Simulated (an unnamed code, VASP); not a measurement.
**Two plane-wave programs on I**

INCAR

```
PREC = Accurate
ENCUT = 600
EDIFF = 1E-6
ISMEAR = -1
SIGMA = 0.05
LREAL = False
LASPH = True
NELM = 60
ALGO = Normal
ISIF = 3
LWAVE = False
LCHARG = False
GGA = B5
ALDAX = 1.0
AGGAX = 1.0
AGGAC = 1.0
ALDAC = 0.0
IBRION = 2
NSW = 60
EDIFFG = -0.01
```

Contents of KPOINTS:

```
regular mesh
0
Gamma
  7 7 3
```

Contents of POSCAR:

```
I
1.0
    3.6350350000     -2.3950200000      0.0000000000
    3.6350350000      2.3950200000      0.0000000000
    0.0000000000      0.0000000000      9.7934400000
I
4
Direct
    0.6493000000      0.3507000000      0.3844000000
    0.1493000000      0.8507000000      0.1156000000
    0.3507000000      0.6493000000      0.6156000000
    0.8507000000      0.1493000000      0.8844000000
```

File input.yaml:

```yaml
crystal:
  lattice:
    - [3.635035, -2.39502, 0.0]
    - [3.635035, 2.39502, 0.0]
    - [0.0, 0.0, 9.79344]
  atoms:
    - { symbol: I, position: [0.6493, 0.3507, 0.3844] }
    - { symbol: I, position: [0.1493, 0.8507, 0.1156] }
    - { symbol: I, position: [0.3507, 0.6493, 0.6156] }
    - { symbol: I, position: [0.8507, 0.1493, 0.8844] }
hamiltonian:
  xc: blyp
  pseudopotentials: { kind: paw }
kpoints:
  mp_grid: { grid: [7, 7, 3] }
scf:
  occupations: { method: fermi_dirac, width: 0.05 }
output:
  forces: true
  stress: true
relax:
  f_tol: 0.01
  max_steps: 40
  cell: { stress_tol: 0.05 }
```

Alike in both runs: task relaxation of cell and atoms; functional BLYP; k mesh 7 × 7 × 3; occupations fermi-dirac, width 0.05 eV; no spin polarisation.

```csv
,VASP,unnamed code
version,VASP 6.6.1,unnamed code
potentials or method,"VASP PAW PBE potentials, release 64 (I)",unnamed-code PAW
plane-wave cutoff (eV),600,420
valence electrons in the cell,28,68
```

VASP gave:

| Quantity | Value |
| --- | --- |
| relaxed volume (Å³/atom) | 79.08 |
| relaxed length of the cell vector where the two differ most in proportion (Å) | 6.819 |

Question: Estimate the unnamed code's values.

Answer: Relaxed volume (Å³/atom): 79.82; relaxed length of the cell vector where the two differ most in proportion (Å): 6.872.

VASP's potentials were made for PBE, not for BLYP. VASP's potentials hold 28 valence electrons a cell and the unnamed code's 68, so a difference there can come from the potentials and not from the codes.

Neither program's run includes spin-orbit coupling. Noted on VASP's run: the volume moved by over 15 %. Noted on the unnamed code's run: the volume moved by over 15 %; odd divisions of the mesh miss points on the zone boundary, where band edges often lie, so the gap on the mesh can be too wide; the plane-wave basis is chosen anew once the cell has moved, so the energies of steps on either side of that aren't comparable.

Time and hardware:

- unnamed code: 70 s of wall time on 2 threads of an AMD EPYC 9R45 (Zen 5), started by `dft run input.yaml --threads 2 --pin off --max-ram 5632MiB --backend cpu --events-out ev --progress --plain --runs-dir out`.

Each run was timed once on a shared host, so it is rough. The unnamed code's time covers its whole relaxation, of 27 steps. The unnamed code was a development build. These times show the scale of the cost.
